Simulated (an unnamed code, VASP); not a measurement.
## One calculation of SnO2, two programs

```
CELL_PARAMETERS angstrom
1.72777 0.99753 3.51723
-1.72777 0.99753 3.51723
0.00000 -1.99505 3.51723
ATOMIC_POSITIONS crystal
Sn 0.50000 0.50000 0.50000
O 0.24519 0.24519 0.24519
O 0.75481 0.75481 0.75481
```

Alike in both runs: task single point; functional LDA; k mesh 12 × 12 × 12; occupations gaussian, width 0.05 eV; no spin polarisation.

|  | VASP | unnamed code |
| --- | --- | --- |
| version | VASP 6.6.1 | unnamed code |
| potentials or method | VASP PAW LDA potentials, release 64 (Sn_d, O) | scalar-relativistic, plane waves, PAW |
| plane-wave cutoff (eV) | 520 | 420 |
| valence electrons in the cell | 26 | 26 |

```tsv
	VASP	unnamed code	unnamed code less VASP
gap on the k mesh at the Fermi level (eV)	0.15	0.13	-0.019
least direct gap on the mesh (eV)	0.24	0.22	-0.021
pressure (GPa)	-12.8	-13.5	-0.68
traceless stress, the component that is largest in VASP (GPa)	5.94	6.54	+0.594
rms of the force components (eV/Å)	0.101	0.083	-0.0182
```

LDA's correlation is that of Perdew and Zunger in VASP and of Perdew and Wang (1992) in the unnamed code. Atom by atom the forces differ by 0.018 eV/Å (rms over components).

Cost of the runs:

- unnamed code: 5 s of wall time on 1 thread of an Arm Neoverse V2, started by `dft run input.yaml --threads 1 --pin off --max-ram 2560MiB --backend cpu --events-out ev --progress --plain --runs-dir out`.

Each time is that of a single run on a shared host, so it is rough. A run may also have computed things that aren't shown. The unnamed code was a development build. These times show the scale of the cost.
